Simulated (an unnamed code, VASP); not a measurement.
## One calculation of TaSi2, two programs

The input INCAR:

```
PREC     = Accurate       # precision mode
ENCUT    = 520            # plane-wave cutoff, eV
EDIFF    = 1E-6           # SCF threshold, eV
ISMEAR   = 0              # smearing method
SIGMA    = 0.1            # smearing width, eV
LREAL    = Auto         
LASPH    = True           # aspherical terms in the spheres
NELM     = 60             # most SCF steps
ALGO     = Normal         # electronic algorithm
ISIF     = 2              # what is computed and relaxed
LWAVE    = False          # write WAVECAR
LCHARG   = True           # write CHGCAR
LDIPOL   = True         
IDIPOL   = 3            
DIPOL    = 0.5 0.5 0.500
GGA      = PS             # functional
LELF     = True           # ELF
LVHAR    = True         
LVACPOTAV= True         
NBANDS   = 72             # bands
```

Contents of KPOINTS:

```
Automatic mesh
0
Gamma
  9 9 1
```

File POSCAR:

```
TaSi2
1.0
    4.7608595375      0.0000000000      0.0000000000
   -2.3804297688      4.1230253033      0.0000000000
    0.0000000000      0.0000000000     25.9263068517
Ta Si
6 12
Direct
    0.5000000000      0.5000000000      0.2892814639
    0.0000000000      0.5000000000      0.3735688783
    0.5000000000      0.0000000000      0.4578562928
    0.5000000000      0.5000000000      0.5421437072
    0.0000000000      0.5000000000      0.6264311217
    0.5000000000      0.0000000000      0.7107185361
    0.1592675431      0.8407324569      0.2892814639
    0.8407324569      0.1592675431      0.2892814639
    0.6814649138      0.8407324569      0.3735688783
    0.3185350862      0.1592675431      0.3735688783
    0.8407324569      0.6814649138      0.4578562928
    0.1592675431      0.3185350862      0.4578562928
    0.1592675431      0.8407324569      0.5421437072
    0.8407324569      0.1592675431      0.5421437072
    0.6814649138      0.8407324569      0.6264311217
    0.3185350862      0.1592675431      0.6264311217
    0.8407324569      0.6814649138      0.7107185361
    0.1592675431      0.3185350862      0.7107185361
```

Input for the unnamed code:

```yaml
crystal:
  lattice:
    - [4.7608595375, 0.0, 0.0]
    - [-2.3804297688, 4.1230253033, 0.0]
    - [0.0, 0.0, 25.9263068517]
  atoms:
    - { symbol: Ta, position: [0.5, 0.5, 0.2892814639] }
    - { symbol: Si, position: [0.1592675431, 0.8407324569, 0.2892814639] }
    - { symbol: Si, position: [0.8407324569, 0.1592675431, 0.2892814639] }
    - { symbol: Ta, position: [0.0, 0.5, 0.3735688783] }
    - { symbol: Si, position: [0.6814649138, 0.8407324569, 0.3735688783] }
    - { symbol: Si, position: [0.3185350862, 0.1592675431, 0.3735688783] }
    - { symbol: Ta, position: [0.5, 0.0, 0.4578562928] }
    - { symbol: Si, position: [0.8407324569, 0.6814649138, 0.4578562928] }
    - { symbol: Si, position: [0.1592675431, 0.3185350862, 0.4578562928] }
    - { symbol: Ta, position: [0.5, 0.5, 0.5421437072] }
    - { symbol: Si, position: [0.1592675431, 0.8407324569, 0.5421437072] }
    - { symbol: Si, position: [0.8407324569, 0.1592675431, 0.5421437072] }
    - { symbol: Ta, position: [0.0, 0.5, 0.6264311217] }
    - { symbol: Si, position: [0.6814649138, 0.8407324569, 0.6264311217] }
    - { symbol: Si, position: [0.3185350862, 0.1592675431, 0.6264311217] }
    - { symbol: Ta, position: [0.5, 0.0, 0.7107185361] }
    - { symbol: Si, position: [0.8407324569, 0.6814649138, 0.7107185361] }
    - { symbol: Si, position: [0.1592675431, 0.3185350862, 0.7107185361] }
basis:
  ecutwfc: 420
kpoints:
  mp_grid: { grid: [9, 9, 1] }
hamiltonian:
  xc: pbesol
scf:
  occupations: { method: gaussian, width: 0.1 }
output:
  forces: true
  stress: true
  eigenvalues: true
efield:
  axis: 3
  dipole_correction: true
  ramp_width: 0.04
```

Alike in both runs: task single point; functional PBEsol; k mesh 9 × 9 × 1; occupations gaussian, width 0.1 eV; no spin polarisation.

```csv
,VASP,unnamed code
version,VASP 6.6.1,unnamed code
potentials or method,"VASP PAW PBE potentials, release 64 (Ta_pv, Si)","scalar-relativistic, plane waves, PAW"
plane-wave cutoff (eV),520,420
valence electrons in the cell,114,126
```

The unnamed code gave:

```
gap on the k mesh at the Fermi level (eV)  : none
rms of the force components (eV/Å)         : 0.350
work function, face that differs most (eV) : 4.10
```

Problem. What did VASP give for the same quantities?

Solution. gap on the k mesh at the Fermi level (eV): none; rms of the force components (eV/Å): 0.349; work function, face that differs most (eV): 4.11.

VASP's potentials were made for PBE, not for PBEsol. A gap of «none» marks a metal or a gap that the smearing closes. VASP's potentials hold 114 valence electrons a cell and the unnamed code's 126, so a difference there can come from the potentials and not from the codes.

Spin-orbit coupling is off throughout.

Run times:

- unnamed code: 79 s of wall time on 2 threads of an Intel Xeon Platinum 8259CL (Skylake/Cascade Lake), started by `dft run input.yaml --threads 2 --pin off --max-ram 5120MiB --backend cpu --events-out ev --progress --plain --runs-dir out`.

Each time is that of a single run on a host shared with other jobs, which can slow it. A time includes anything else that the run computed. The unnamed code was a development build. These times show the scale of the cost.
